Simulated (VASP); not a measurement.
Here is a VASP 6.6.1 calculation.

File INCAR:

```
PREC = Accurate
ENCUT = 600
EDIFF = 1E-6
ISMEAR = 0
SIGMA = 0.2
LREAL = F
LASPH = T
NELM = 120
ALGO = Normal
ISIF = 2
LWAVE = F
LCHARG = F
GGA = PE
NBANDS = 34
GGA_COMPAT = F
```

KPOINTS

```
regular mesh
0
Gamma
  3 3 3
```

POSCAR

```
Te3O
1.0
    5.7663006331     -0.0000000026      0.0000000000
   -2.8831503143      4.9937628354      0.0000000000
    0.0000000000      0.0000000000      6.0734079942
Te O
6 2
Direct
    0.3764938408      0.3764938408      0.2500000000
    0.6235061592      0.6235061592      0.7500000000
    0.6235061592      0.0000000000      0.2500000000
    0.0000000000      0.6235061592      0.2500000000
    0.3764938408      0.0000000000      0.7500000000
    0.0000000000      0.3764938408      0.7500000000
    0.0000000000      0.0000000000      0.0000000000
    0.0000000000      0.0000000000      0.5000000000
```

Potentials or basis: VASP PAW PBE potentials, release 64 (Te, O).

Run with:

```console
$ cat potpaw_PBE.64/Te/POTCAR potpaw_PBE.64/O/POTCAR > POTCAR
$ mpirun -np 1 vasp_std > vasp.out
```

Question: What does it give for the largest force?

Answer: 0.013 eV/Å.

Question: Predict the pressure.

Answer: -0.5 GPa.

Question: What does it give for the band gap on the k mesh?

Answer: Zero (bands 24 and 25 overlap by 0.73 eV).

Stress tensor (GPa, compression positive):
```
-0.64  0.00  0.00
 0.00 -0.64  0.00
 0.00  0.00 -0.12
```

Caveat: the k points lie up to 0.42 Å⁻¹ apart, too coarse for converged energies and pressures of a metal; spin-orbit coupling is left out, which moves the levels of the heavy elements.

Cost: the PBE single point behind this (8 atoms in its input) took 56 s on one MPI rank of Intel Xeon 8481C. The host was shared with other jobs, which can slow a run.
